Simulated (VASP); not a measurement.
# ZnS7 (R3m) in VASP: single point with PBE

Aim: the single point of ZnS7 with PBE.

Program: VASP 6.6.1. These are calculated values, not measurements. Logs are shortened: lines on timing, memory, paths and dates and some standing lists are left out, and cuts for length are marked.

## (1) The cell of the first run

Symmetry: R3m, No. 160, trigonal system. Conventional cell: a = 8.090 Å, b = 8.090 Å, c = 10.840 Å, α = 90.00°, β = 90.00°, γ = 120.00°. Within 2.9 Å of Zn (site symmetry 3m) lie 7 S at 2.16 to 2.72 Å. S (site symmetry 1) has 2 S at 2.00 to 2.50 Å and 1 Zn at 2.72 Å within 2.8 Å. Within 2.9 Å of S (site symmetry 3m) lie 1 Zn at 2.16 Å.

The cell was generated, and may not be a known phase.

## (2) Single point, PBE

INCAR

```
SYSTEM = ZnS7
PREC = Accurate ; ENCUT = 500
EDIFF = 1E-6 ; ISMEAR = 0
SIGMA = 0.2 ; LREAL = .False.
LASPH = .True. ; NELM = 120
ALGO = Normal ; ISIF = 2
LWAVE = .False. ; LCHARG = .True.
GGA = PE ; LELF = .True.
LVHAR = .True. ; NBANDS = 37
GGA_COMPAT = .False.
```

KPOINTS

```
Automatic mesh
0
Gamma
  3 3 3
  0 0 0
```

POSCAR

```
ZnS7
1.0
    4.0449396929      2.3353470220      3.6134293956
   -4.0449396929      2.3353470220      3.6134293956
    0.0000000000     -4.6706940396      3.6134293984
Zn S
1 7
Direct
    0.7043555072      0.7043555072      0.7043555072
    0.5564713489      0.8649923544      0.1127917113
    0.1127917113      0.5564713489      0.8649923544
    0.8649923544      0.1127917113      0.5564713489
    0.1127917113      0.8649923544      0.5564713489
    0.8649923544      0.5564713489      0.1127917113
    0.5564713489      0.1127917113      0.8649923544
    0.5051663935      0.5051663935      0.5051663935
```

Potentials or basis: VASP PAW PBE potentials, release 64 (Zn, S).

Run with:

```sh
$ cat potpaw_PBE.64/Zn/POTCAR potpaw_PBE.64/S/POTCAR > POTCAR
$ mpirun -np 1 vasp_std > vasp.out
```

OUTCAR:

```text
SYSTEM = ZnS7
   PREC = Accurate
   ENCUT = 500
   EDIFF = 1E-6
   ISMEAR = 0
   LREAL = .False.
   LASPH = .True.
   NELM = 120
   ISIF = 2
   GGA = PE

 ion  position               nearest neighbor table
   1  0.704  0.704  0.704-   8 2.16   6 2.72   2 2.72   4 2.72   5 2.72   7 2.72   3 2.72
   2  0.556  0.865  0.113-   7 2.00   6 2.50   1 2.72
   3  0.113  0.556  0.865-   6 2.00   5 2.50   1 2.72
   4  0.865  0.113  0.556-   5 2.00   7 2.50   1 2.72
   5  0.113  0.865  0.556-   4 2.00   3 2.50   1 2.72
   6  0.865  0.556  0.113-   3 2.00   2 2.50   1 2.72
   7  0.556  0.113  0.865-   2 2.00   4 2.50   1 2.72
   8  0.505  0.505  0.505-   1 2.16

  LATTYP: Found a trigonal (rhomboedric) cell.
 ALAT       =     5.9052734763
 COS(alpha) =     0.0616301011

  Lattice vectors:

 A1 = (   4.0449396929,   2.3353470220,   3.6134293956)
 A2 = (  -4.0449396929,   2.3353470220,   3.6134293956)
 A3 = (   0.0000000000,  -4.6706940396,   3.6134293984)

Analysis of symmetry for initial positions (statically):
=====================================================================
 Subroutine PRICEL returns:
 Original cell was already a primitive cell.

 Routine SETGRP: Setting up the symmetry group for a
 trigonal (rhombohedral) supercell.

 Subroutine GETGRP returns: Found  6 space group operations
 (whereof  6 operations were pure point group operations)
 out of a pool of 12 trial point group operations.

The static configuration has the point symmetry C_3v.

Analysis of symmetry for dynamics (positions and initial velocities):
=====================================================================
 Subroutine PRICEL returns:
 Original cell was already a primitive cell.

 Routine SETGRP: Setting up the symmetry group for a
 trigonal (rhombohedral) supercell.

 Subroutine GETGRP returns: Found  6 space group operations
 (whereof  6 operations were pure point group operations)
 out of a pool of 12 trial point group operations.

The dynamic configuration has the point symmetry C_3v.

 Subroutine INISYM returns: Found  6 space group operations
 (whereof  6 operations are pure point group operations),
 and found     1 'primitive' translations

----------------------------------------------------------------------------------------
[... 88 lines left out ...]
   EDIFFG = 0.1E-04   stopping-criterion for IOM
   NSW    =      0    number of steps for IOM
   IBRION =     -1    ionic relax: 0-MD 1-quasi-New 2-CG
   NFREE  =      0    steps in history (QN), initial steepest desc. (CG)
   ISIF   =      2    stress and relaxation
   ISYM   =      2    0-nonsym 1-usesym 2-fastsym
   POTIM  = 0.5000    time-step for ionic-motion
   TEBEG  =    0.0;   TEEND  =   0.0 temperature during run
   PSTRESS=    0.0 pullay stress
   NELECT =      54.0000    total number of electrons
   NUPDOWN=      -1.0000    fix difference up-down
   EMIN   =  10.00;   EMAX   =-10.00  energy-range for DOS
   EFERMI =   0.00;   METHOD = LEGACY
   ISMEAR =     0;   SIGMA  =   0.20  broadening in eV -4-tet -1-fermi 0-gaus
   EFERMI_NEDOS =   21; number of points for ismear=-14 and -15
   IALGO  =     38    algorithm
   IMIX   =      4    mixing-type and parameters
     AMIX     =   0.40;   BMIX     =  1.00
     AMIX_MAG =   1.60;   BMIX_MAG =  1.00
  volume/ion in A,a.u.               =      25.60       172.76
  Fermi-wavevector in a.u.,A,eV,Ry     =   1.049771  1.983780 14.993886  1.102020
  Thomas-Fermi vector in A             =   2.184747
   LORBIT       =      0    0 simple, 1 ext, 2 COOP (PROOUT), +10 PAW based schemes
   GGA     = PE    functional components
   LHFCALC =     F    Hartree Fock is set to
   AEXX    =    0.0000 exact exchange contribution
   IVDW    =     0    specifies the selected vdW correction
   LEPSILON=     F    determine dielectric tensor
   LRPA    =     F    only Hartree local field effects (RPA)
 non-spin polarized calculation
 Gauss-broadening in eV      SIGMA  =   0.20
  energy-cutoff  :      500.00
  volume of cell :      204.80
 maximum number of plane-waves:      5239
 NGX is ok and might be reduce to    48

 number of electron      54.0000002 magnetization

 Free energy of the ion-electron system (eV)
  ---------------------------------------------------
  ext. energy  EPLUGINS =         0.00000000
  ---------------------------------------------------
  free energy    TOTEN  =       -26.44654448 eV

  energy without entropy =      -26.30557270  energy(sigma->0) =      -26.37605859

 E-fermi :   2.0113     XC(G=0):  -8.3104

 val. band max:        1.9383565539   @ k =  -0.3333   0.3333   0.0000
 cond. band min:       2.1013114802   @ k =   0.3333   0.3333   0.3333
 fundamental gap:      0.1629549263
 Fermi energy:         2.0112982521

 k-point     1 :       0.0000    0.0000    0.0000
  band No.  band energies     occupation
      1     -14.0434      2.00000
      2     -13.0898      2.00000
      3     -13.0898      2.00000
      4      -9.5440      2.00000
      5      -9.4882      2.00000
      6      -9.4882      2.00000
[... 229 lines left out ...]
     36       7.4072      0.00000
     37       8.0907      0.00000

------------------------ aborting loop because EDIFF is reached ----------------------------------------

  FORCE on cell =-STRESS in cart. coord.  units (eV):
  Direction    XX          YY          ZZ          XY          YZ          ZX
  --------------------------------------------------------------------------------------
  -------------------------------------------------------------------------------------
  Total       -0.3610646     -0.3610646     -0.0253432      0.0000000      0.0000000      0.0000000
  in kB       -2.8246274     -2.8246274     -0.1982612      0.0000000      0.0000000      0.0000000
  external PRESSURE =      -1.9491720 kB  Pullay stress =       0.0000000 kB

 VOLUME and BASIS-vectors are now :
 -----------------------------------------------------------------------------
  energy-cutoff  :      500.00
  volume of cell :      204.80
      direct lattice vectors                 reciprocal lattice vectors
     4.044939693  2.335347022  3.613429396     0.123611237  0.071366981  0.092248470
    -4.044939693  2.335347022  3.613429396    -0.123611237  0.071366981  0.092248470
     0.000000000 -4.670694040  3.613429398     0.000000000 -0.142733962  0.092248470

 POSITION                                       TOTAL-FORCE (eV/Angst)
 -----------------------------------------------------------------------------------
      0.00000      0.00000      7.63542         0.000000      0.000000      0.033274
     -1.24795      2.79280      5.54392        -0.052768      0.089609      0.002652
     -1.79466     -2.47715      5.54392        -0.051219     -0.090503      0.002652
      3.04261     -0.31564      5.54392         0.103987      0.000894      0.002652
     -3.04261     -0.31564      5.54392        -0.103987      0.000894      0.002652
      1.24795      2.79280      5.54392         0.052768      0.089609      0.002652
      1.79466     -2.47715      5.54392         0.051219     -0.090503      0.002652
      0.00000      0.00000      5.47615         0.000000     -0.000000     -0.049186
 -----------------------------------------------------------------------------------
    total drift:                               -0.000000     -0.000000     -0.001825

  FREE ENERGIE OF THE ION-ELECTRON SYSTEM (eV)
  ---------------------------------------------------
  free  energy   TOTEN  =       -26.4465444814 eV

  energy  without entropy=      -26.3055726978  energy(sigma->0) =      -26.37605859
```

Wall time 71 s (1 thread of Intel Xeon (Emerald Rapids), shared host); peak memory 0.32 GiB.

Results:

* Free energy: -26.4465 eV
* Pressure: -0.2 GPa
* Largest force: 0.104 eV/Å
* Band gap on the k mesh: zero (bands 27 and 28 overlap by 0.15 eV)

Forces in eV/Å, atoms in the order of the input:
```
Zn   0.000  0.000  0.033
S   -0.053  0.090  0.003
S   -0.051 -0.091  0.003
S    0.104  0.001  0.003
S   -0.104  0.001  0.003
S    0.053  0.090  0.003
S    0.051 -0.091  0.003
S    0.000  0.000 -0.049
```

Stress tensor (GPa, compression positive):
```
-0.28  0.00  0.00
 0.00 -0.28  0.00
 0.00  0.00 -0.02
```

Caveat: semilocal functionals underestimate gaps, and a narrow one can read as zero.

The gap in the log of VASP goes by the Fermi energy; the results here count the filled bands.